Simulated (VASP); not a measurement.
# Ni2O (antifluorite type) (Fm-3m) in VASP: a series of runs

Ni2O (antifluorite type) is run at these levels: PBE; tasks: single point.

Program: VASP 6.6.1. These are calculated values, not measurements. Logs are shortened: lines on timing, memory, paths and dates and some standing lists are left out, and cuts for length are marked.

**1. The cell of the first run**

It takes space group Fm-3m (No. 225, cubic). The conventional cell has a = 5.087 Å, b = 5.087 Å, c = 5.087 Å, α = 90.00°, β = 90.00°, γ = 90.00°. Within 2.9 Å of Ni (site symmetry -43m) lie 4 O at 2.20 Å and 6 Ni at 2.54 Å. Within 2.9 Å of O (site symmetry m-3m) lie 8 Ni at 2.20 Å.

**2. Single point, PBE**

INCAR reads:

```
ALGO = Normal
EDIFF = 1E-7
ENCUT = 520
GGA = PE
ISIF = 2
ISMEAR = -1
LASPH = True
LCHARG = False
LREAL = False
LWAVE = False
NBANDS = 20
NELM = 100
PREC = Accurate
SIGMA = 0.06122561905347299
```

KPOINTS reads:

```
k-points
0
Gamma
  19 19 19
```

POSCAR reads:

```
Ni2O
1.0
    0.0000000000      2.5433708832      2.5433708832
    2.5433708832      0.0000000000      2.5433708832
    2.5433708832      2.5433708832      0.0000000000
Ni O
2 1
Direct
    0.2500000000      0.2500000000      0.2500000000
    0.7500000000      0.7500000000      0.7500000000
    0.0000000000      0.0000000000      0.0000000000
```

Potentials or basis: VASP PAW PBE potentials, release 64 (Ni, O).

On the command line:

```bash
cat potpaw_PBE.64/Ni/POTCAR potpaw_PBE.64/O/POTCAR > POTCAR
mpirun -np 1 vasp_std > vasp.out
```

OUTCAR:

```text
EDIFF = 1E-7
   ENCUT = 520
   GGA = PE
   ISIF = 2
   ISMEAR = -1
   LASPH = True
   LREAL = False
   NELM = 100
   PREC = Accurate

 ion  position               nearest neighbor table
   1  0.250  0.250  0.250-   3 2.20   3 2.20   3 2.20   3 2.20   2 2.54   2 2.54   2 2.54   2 2.54
                             2 2.54   2 2.54
   2  0.750  0.750  0.750-   3 2.20   3 2.20   3 2.20   3 2.20   1 2.54   1 2.54   1 2.54   1 2.54
                             1 2.54   1 2.54
   3  0.000  0.000  0.000-   1 2.20   2 2.20   2 2.20   2 2.20   2 2.20   1 2.20   1 2.20   1 2.20

  LATTYP: Found a face centered cubic cell.
 ALAT       =     5.0867417664

  Lattice vectors:

 A1 = (   0.0000000000,   2.5433708832,   2.5433708832)
 A2 = (   2.5433708832,   0.0000000000,   2.5433708832)
 A3 = (   2.5433708832,   2.5433708832,   0.0000000000)

Analysis of symmetry for initial positions (statically):
=====================================================================
 Subroutine PRICEL returns:
 Original cell was already a primitive cell.

 Routine SETGRP: Setting up the symmetry group for a
 face centered cubic supercell.

 Subroutine GETGRP returns: Found 48 space group operations
 (whereof 48 operations were pure point group operations)
 out of a pool of 48 trial point group operations.

The static configuration has the point symmetry O_h .

Analysis of symmetry for dynamics (positions and initial velocities):
=====================================================================
 Subroutine PRICEL returns:
 Original cell was already a primitive cell.

 Routine SETGRP: Setting up the symmetry group for a
 face centered cubic supercell.

 Subroutine GETGRP returns: Found 48 space group operations
 (whereof 48 operations were pure point group operations)
 out of a pool of 48 trial point group operations.

The dynamic configuration has the point symmetry O_h .

 Subroutine INISYM returns: Found 48 space group operations
 (whereof 48 operations are pure point group operations),
 and found     1 'primitive' translations

----------------------------------------------------------------------------------------

                                     Primitive cell

  volume of cell :      32.9048

  direct lattice vectors                    reciprocal lattice vectors
     0.000000000  2.543370883  2.543370883    -0.196589496  0.196589496  0.196589496
     2.543370883  0.000000000  2.543370883     0.196589496 -0.196589496  0.196589496
     2.543370883  2.543370883  0.000000000     0.196589496  0.196589496 -0.196589496

  length of vectors
     3.596869597  3.596869597  3.596869597     0.340502995  0.340502995  0.340502995

  position of ions in fractional coordinates (direct lattice)
     0.250000000  0.250000000  0.250000000
     0.750000000  0.750000000  0.750000000
     0.000000000  0.000000000  0.000000000

  ion indices of the primitive-cell ions
   primitive index   ion index
                 1           1
                 2           2
                 3           3

----------------------------------------------------------------------------------------

 KPOINTS: k-points

Automatic generation of k-mesh.
 Grid dimensions read from file:
 generate k-points for:   19   19   19

 Generating k-lattice:

  Cartesian coordinates                     Fractional coordinates (reciprocal lattice)
    -0.010346816  0.010346816  0.010346816     0.052631579  0.000000000  0.000000000
     0.010346816 -0.010346816  0.010346816     0.000000000  0.052631579  0.000000000
     0.010346816  0.010346816 -0.010346816     0.000000000  0.000000000  0.052631579

  Length of vectors
     0.017921210  0.017921210  0.017921210

  Shift w.r.t. Gamma in fractional coordinates (k-lattice)
     0.000000000  0.000000000  0.000000000

 Subroutine IBZKPT returns following result:
 ===========================================

 Found    220 irreducible k-points:

 Following reciprocal coordinates:
            Coordinates               Weight
  0.000000  0.000000  0.000000      1.000000
  0.052632  0.000000  0.000000      8.000000
  0.105263  0.000000  0.000000      8.000000
  0.157895  0.000000  0.000000      8.000000
  0.210526  0.000000  0.000000      8.000000
  0.263158  0.000000  0.000000      8.000000
[... 16 lines left out ...]
 -0.315789  0.052632  0.000000     24.000000
 -0.263158  0.052632  0.000000     24.000000
 [... further k-points ...]
   k-points           NKPTS =    220   k-points in BZ     NKDIM =    220   number of bands    NBANDS=     20
   number of dos      NEDOS =    301   number of ions     NIONS =      3
   total plane-waves  NPLWV =  21952
   dimension x,y,z NGX =    28 NGY =   28 NGZ =   28
   dimension x,y,z NGXF=    56 NGYF=   56 NGZF=   56
   ions per type =               2   1
   NGX,Y,Z   is equivalent  to a cutoff of  12.94, 12.94, 12.94 a.u.
   NGXF,Y,Z  is equivalent  to a cutoff of  25.88, 25.88, 25.88 a.u.
 SYSTEM =  unknown system
   PREC   = accura    normal or accurate (medium, high low for compatibility)
   ISTART =      0    job   : 0-new  1-cont  2-samecut
   ICHARG =      2    charge: 1-file 2-atom 10-const
   ISPIN  =      1    spin polarized calculation?
   LNONCOLLINEAR =      F non collinear calculations
   LSORBIT =      F    spin-orbit coupling
   LASPH  =      T    aspherical Exc in radial PAW
   ENCUT  =  520.0 eV  38.22 Ry    6.18 a.u.   6.69  6.69  6.69*2*pi/ulx,y,z
   NELM   =    100;   NELMIN=  2; NELMDL= -5     # of ELM steps
   EDIFF  = 0.1E-06   stopping-criterion for ELM
   LREAL  =      F    real-space projection
   EDIFFG = 0.1E-05   stopping-criterion for IOM
   NSW    =      0    number of steps for IOM
   IBRION =     -1    ionic relax: 0-MD 1-quasi-New 2-CG
   NFREE  =      0    steps in history (QN), initial steepest desc. (CG)
   ISIF   =      2    stress and relaxation
   ISYM   =      2    0-nonsym 1-usesym 2-fastsym
   POTIM  = 0.5000    time-step for ionic-motion
   TEBEG  =    0.0;   TEEND  =   0.0 temperature during run
   PSTRESS=    0.0 pullay stress
   NELECT =      26.0000    total number of electrons
   NUPDOWN=      -1.0000    fix difference up-down
   EMIN   =  10.00;   EMAX   =-10.00  energy-range for DOS
   EFERMI =   0.00;   METHOD = LEGACY
   ISMEAR =    -1;   SIGMA  =   0.06  broadening in eV -4-tet -1-fermi 0-gaus
   EFERMI_NEDOS =   21; number of points for ismear=-14 and -15
   IALGO  =     38    algorithm
   IMIX   =      4    mixing-type and parameters
     AMIX     =   0.40;   BMIX     =  1.00
     AMIX_MAG =   1.60;   BMIX_MAG =  1.00
  volume/ion in A,a.u.               =      10.97        74.02
  Fermi-wavevector in a.u.,A,eV,Ry     =   1.513490  2.860082 31.166217  2.290652
  Thomas-Fermi vector in A             =   2.623274
   LORBIT       =      0    0 simple, 1 ext, 2 COOP (PROOUT), +10 PAW based schemes
   GGA     = PE    functional components
   LHFCALC =     F    Hartree Fock is set to
   AEXX    =    0.0000 exact exchange contribution
   IVDW    =     0    specifies the selected vdW correction
   LEPSILON=     F    determine dielectric tensor
   LRPA    =     F    only Hartree local field effects (RPA)
 non-spin polarized calculation
  energy-cutoff  :      520.00
  volume of cell :       32.90
 maximum number of plane-waves:       907
   NGX = 13   NGY = 13   NGZ = 13

 number of electron      25.9999977 magnetization

 Free energy of the ion-electron system (eV)
  ---------------------------------------------------
  ext. energy  EPLUGINS =         0.00000000
  ---------------------------------------------------
  free energy    TOTEN  =       -14.92783993 eV

  energy without entropy =      -14.81735978  energy(sigma->0) =      -14.87259985

 E-fermi :   7.3056     XC(G=0): -12.1407

 val. band max:        7.3043774355   @ k =  -0.4211   0.3158   0.0526
 cond. band min:       7.3061240004   @ k =  -0.1053   0.0526   0.0000
 fundamental gap:      0.0017465649
 Fermi energy:         7.3055950944

 k-point     1 :       0.0000    0.0000    0.0000
  band No.  band energies     occupation
      1     -12.5314      2.00000
      2       1.3325      2.00000
      3       1.3325      2.00000
      4       1.3325      2.00000
      5       3.9204      2.00000
      6       4.4353      2.00000
[... 12 lines left out ...]
     19      21.8862      0.00000
     20      21.8862      0.00000

 k-point     2 :       0.0526    0.0000    0.0000
  band No.  band energies     occupation
      1     -12.5223      2.00000
      2       1.2510      2.00000
      3       1.3397      2.00000
      4       1.3397      2.00000
      5       4.0560      2.00000
      6       4.4490      2.00000
[... 12 lines left out ...]
     19      21.7136      0.00000
     20      21.7482      0.00000

 k-point     3 :       0.1053    0.0000    0.0000
  band No.  band energies     occupation
      1     -12.4961      2.00000
      2       1.0520      2.00000
      3       1.3606      2.00000
      4       1.3606      2.00000
      5       4.4135      2.00000
      6       4.4902      2.00000
[... 12 lines left out ...]
     19      21.3241      0.00000
     20      21.4302      0.00000

 k-point     4 :       0.1579    0.0000    0.0000
  band No.  band energies     occupation
      1     -12.4553      2.00000
      2       0.8126      2.00000
      3       1.3931      2.00000
      4       1.3931      2.00000
      5       4.5592      2.00000
      6       4.5592      2.00000
[... 429 lines left out ...]
 k-point    23 :      -0.3158    0.0526    0.0000
  band No.  band energies     occupation
      1     -12.2709      2.00000
      2       0.2022      2.00000
      3       1.5215      2.00000
      4       1.5347      2.00000
      5       4.9252      2.00000
      6       5.0419      2.00000
[... 12 lines left out ...]
     19      20.1123      0.00000
     20      20.2133      0.00000

 k-point    24 :      -0.2632    0.0526    0.0000
  band No.  band energies     occupation
      1     -12.3236      2.00000
      2       0.3306      2.00000
      3       1.4870      2.00000
      4       1.4920      2.00000
      5       4.7830      2.00000
      6       4.8796      2.00000
[... 12 lines left out ...]
     19      19.9416      0.00000
     20      20.3141      0.00000

 [... further k-points ...]

------------------------ aborting loop because EDIFF is reached ----------------------------------------

  FORCE on cell =-STRESS in cart. coord.  units (eV):
  Direction    XX          YY          ZZ          XY          YZ          ZX
  --------------------------------------------------------------------------------------
  -------------------------------------------------------------------------------------
  Total       -1.1271733     -1.1271733     -1.1271733      0.0000000     -0.0000000     -0.0000000
  in kB      -54.8835503    -54.8835503    -54.8835503      0.0000000     -0.0000000     -0.0000000
  external PRESSURE =     -54.8835503 kB  Pullay stress =       0.0000000 kB

 VOLUME and BASIS-vectors are now :
 -----------------------------------------------------------------------------
  energy-cutoff  :      520.00
  volume of cell :       32.90
      direct lattice vectors                 reciprocal lattice vectors
     0.000000000  2.543370883  2.543370883    -0.196589496  0.196589496  0.196589496
     2.543370883  0.000000000  2.543370883     0.196589496 -0.196589496  0.196589496
     2.543370883  2.543370883  0.000000000     0.196589496  0.196589496 -0.196589496

 POSITION                                       TOTAL-FORCE (eV/Angst)
 -----------------------------------------------------------------------------------
      1.27169      1.27169      1.27169         0.000000      0.000000      0.000000
      3.81506      3.81506      3.81506        -0.000000     -0.000000     -0.000000
      0.00000      0.00000      0.00000        -0.000000     -0.000000     -0.000000
 -----------------------------------------------------------------------------------
    total drift:                                0.000000      0.000000      0.000000

  FREE ENERGIE OF THE ION-ELECTRON SYSTEM (eV)
  ---------------------------------------------------
  free  energy   TOTEN  =       -14.9278399263 eV

  energy  without entropy=      -14.8173597778  energy(sigma->0) =      -14.87259985
```

Wall time 4.9 min (1 thread of Intel Xeon 8259CL, shared host); peak memory 0.26 GiB.

What came out:

| Item | Value |
| --- | --- |
| Free energy | -14.9278 eV |
| Pressure | -5.5 GPa |
| Band gap on the k mesh | zero (bands 13 and 14 overlap by 0.36 eV) |

Caveat: the cell stands under tension; the run has no spin polarisation.

**3. Single point, PBE**

This run uses another cell than the first one, of 11.18 Å³/atom.

INCAR reads:

```
SYSTEM = Ni2O
  PREC = Accurate
  ENCUT = 520
  EDIFF = 1E-6
  ISMEAR = -1
  SIGMA = 0.06122561905347299
  LREAL = .FALSE.
  LASPH = .TRUE.
  NELM = 100
  ALGO = Normal
  ISIF = 2
  LWAVE = .FALSE.
  LCHARG = .FALSE.
  GGA = PE
  NBANDS = 20
```

KPOINTS reads:

```
regular mesh
0
G
  19 19 19
  0 0 0
```

POSCAR reads:

```
Ni2O
1.0
    0.0000000000      2.5595711345      2.5595711345
    2.5595711345      0.0000000000      2.5595711345
    2.5595711345      2.5595711345      0.0000000000
Ni O
2 1
Direct
    0.2500000000      0.2500000000      0.2500000000
    0.7500000000      0.7500000000      0.7500000000
    0.0000000000      0.0000000000      0.0000000000
```

Potentials or basis: VASP PAW PBE potentials, release 64 (Ni, O).

On the command line:

```bash
cat potpaw_PBE.64/Ni/POTCAR potpaw_PBE.64/O/POTCAR > POTCAR
mpirun -np 1 vasp_std > vasp.out
```

Run time: 4.1 min. Hardware: 1 thread of Intel Xeon 8259CL, shared host; peak memory 0.26 GiB.

It converged, with:

* Free energy: -14.9020 eV
* Pressure: -7.7 GPa
* Band gap on the k mesh: zero (bands 13 and 14 overlap by 0.35 eV)

Levels at points of the mesh, in eV from the Fermi level:
```
           k point  band 11  band 12  band 13  band 14  band 15  band 16
(0.00, 0.00, 0.00)     0.00     0.00     0.00     0.11     0.11     7.97
```

Caveat: the cell stands under tension; the run has no spin polarisation. With open d or f shells a metallic result of PBE can be an artefact of self-interaction; +U or a hybrid may open a gap.

**4. Single point, PBE**

This run uses another cell than the first one, of 11.18 Å³/atom.

INCAR reads:

```
PREC = Accurate
ENCUT = 520
EDIFF = 1E-6
ISMEAR = -1
SIGMA = 0.06122561905347299
LREAL = F
LASPH = T
NELM = 100
ALGO = Normal
ISIF = 2
LWAVE = F
LCHARG = F
GGA = PE
NBANDS = 20
```

KPOINTS reads:

```
Automatic mesh
0
Gamma
  19 19 19
```

POSCAR is that of step 3.

Potentials or basis: VASP PAW PBE potentials, release 64 (Ni, O).

On the command line:

```bash
cat potpaw_PBE.64/Ni/POTCAR potpaw_PBE.64/O/POTCAR > POTCAR
mpirun -np 1 vasp_std > vasp.out
```

OUTCAR:

```text
PREC = Accurate
   ENCUT = 520
   EDIFF = 1E-6
   ISMEAR = -1
   LREAL = F
   LASPH = T
   NELM = 100
   ISIF = 2
   GGA = PE

 ion  position               nearest neighbor table
   1  0.250  0.250  0.250-   3 2.22   3 2.22   3 2.22   3 2.22   2 2.56   2 2.56   2 2.56   2 2.56
                             2 2.56   2 2.56
   2  0.750  0.750  0.750-   3 2.22   3 2.22   3 2.22   3 2.22   1 2.56   1 2.56   1 2.56   1 2.56
                             1 2.56   1 2.56
   3  0.000  0.000  0.000-   2 2.22   2 2.22   2 2.22   1 2.22   1 2.22   1 2.22   2 2.22   1 2.22

  LATTYP: Found a face centered cubic cell.
 ALAT       =     5.1191422690

  Lattice vectors:

 A1 = (   0.0000000000,   2.5595711345,   2.5595711345)
 A2 = (   2.5595711345,   0.0000000000,   2.5595711345)
 A3 = (   2.5595711345,   2.5595711345,   0.0000000000)

Analysis of symmetry for initial positions (statically):
=====================================================================
 Subroutine PRICEL returns:
 Original cell was already a primitive cell.

 Routine SETGRP: Setting up the symmetry group for a
 face centered cubic supercell.

 Subroutine GETGRP returns: Found 48 space group operations
 (whereof 48 operations were pure point group operations)
[... 165 lines left out ...]
 E-fermi :   7.0569     XC(G=0): -12.0340

 val. band max:        7.0560893202   @ k =   0.0000   0.0000   0.0000
 cond. band min:       7.0579914322   @ k =  -0.1053   0.0526   0.0000
 fundamental gap:      0.0019021121
 Fermi energy:         7.0568593251

 k-point     1 :       0.0000    0.0000    0.0000
  band No.  band energies     occupation
      1     -12.6370      2.00000
      2       1.2269      2.00000
      3       1.2269      2.00000
      4       1.2269      2.00000
      5       3.6888      2.00000
      6       4.2712      2.00000
[... 541 lines left out ...]
     19      19.5609      0.00000
     20      19.9130      0.00000

 [... further k-points ...]

------------------------ aborting loop because EDIFF is reached ----------------------------------------

  FORCE on cell =-STRESS in cart. coord.  units (eV):
  Direction    XX          YY          ZZ          XY          YZ          ZX
  --------------------------------------------------------------------------------------
  -------------------------------------------------------------------------------------
  Total       -1.6199309     -1.6199309     -1.6199309      0.0000000      0.0000000      0.0000000
  in kB      -77.3883266    -77.3883266    -77.3883266      0.0000000      0.0000000      0.0000000
  external PRESSURE =     -77.3883266 kB  Pullay stress =       0.0000000 kB

 VOLUME and BASIS-vectors are now :
 -----------------------------------------------------------------------------
  energy-cutoff  :      520.00
  volume of cell :       33.54
      direct lattice vectors                 reciprocal lattice vectors
     0.000000000  2.559571135  2.559571135    -0.195345225  0.195345225  0.195345225
     2.559571135  0.000000000  2.559571135     0.195345225 -0.195345225  0.195345225
     2.559571135  2.559571135  0.000000000     0.195345225  0.195345225 -0.195345225

 POSITION                                       TOTAL-FORCE (eV/Angst)
 -----------------------------------------------------------------------------------
      1.27979      1.27979      1.27979         0.000000      0.000000      0.000000
      3.83936      3.83936      3.83936        -0.000000     -0.000000     -0.000000
      0.00000      0.00000      0.00000        -0.000000     -0.000000     -0.000000
 -----------------------------------------------------------------------------------
    total drift:                                0.000000      0.000000      0.000000

  FREE ENERGIE OF THE ION-ELECTRON SYSTEM (eV)
  ---------------------------------------------------
  free  energy   TOTEN  =       -14.9019767800 eV

  energy  without entropy=      -14.7890786465  energy(sigma->0) =      -14.84552771
```

OSZICAR:

```text
N       E                     dE             d eps       ncg     rms          rms(c)
DAV:   1     0.154779192304E+03    0.15478E+03   -0.12467E+04  8904   0.172E+03
DAV:   2    -0.500613761741E+01   -0.15979E+03   -0.14998E+03  9032   0.305E+02
DAV:   3    -0.172652197617E+02   -0.12259E+02   -0.11769E+02  9600   0.945E+01
DAV:   4    -0.174894892669E+02   -0.22427E+00   -0.22355E+00  9672   0.128E+01
DAV:   5    -0.174937015279E+02   -0.42123E-02   -0.42120E-02 10384   0.180E+00    0.138E+01
DAV:   6    -0.201534952439E+02   -0.26598E+01   -0.32077E+01 10992   0.914E+01    0.230E+01
DAV:   7    -0.148883342996E+02    0.52652E+01   -0.20754E+01 10688   0.682E+01    0.366E+00
DAV:   8    -0.149116530831E+02   -0.23319E-01   -0.87723E-01  9048   0.775E+00    0.166E+00
DAV:   9    -0.149038375797E+02    0.78155E-02   -0.34562E-02 12004   0.159E+00    0.521E-01
DAV:  10    -0.149042633655E+02   -0.42579E-03   -0.17670E-02 13340   0.127E+00    0.419E-01
DAV:  11    -0.149020333055E+02    0.22301E-02   -0.32597E-03 12552   0.572E-01    0.111E-01
DAV:  12    -0.149020189851E+02    0.14320E-04   -0.66341E-04  9404   0.211E-01    0.572E-02
DAV:  13    -0.149019793880E+02    0.39597E-04   -0.13437E-04 13756   0.129E-01    0.173E-02
DAV:  14    -0.149019773977E+02    0.19903E-05   -0.14566E-05  9168   0.327E-02    0.841E-03
DAV:  15    -0.149019767800E+02    0.61776E-06   -0.45329E-06  9096   0.168E-02
   1 F= -.14901977E+02 E0= -.14845528E+02  d E =-.112898E+00
```

It took 4.2 min on 1 thread of Intel Xeon 8259CL, shared host; peak memory 0.26 GiB.

What came out:

- Free energy: -14.9020 eV
- Pressure: -7.7 GPa
- Band gap on the k mesh: zero (bands 13 and 14 overlap by 0.35 eV)

Levels at points of the mesh, in eV from the Fermi level:
```tsv
k point	band 9	band 10	band 11	band 12	band 13	band 14	band 15	band 16	band 17	band 18
(0.00, 0.00, 0.00)	-0.46	-0.46	0.00	0.00	0.00	0.11	0.11	7.97	7.97	7.97
```

Caveat: the cell stands under tension; the run has no spin polarisation.
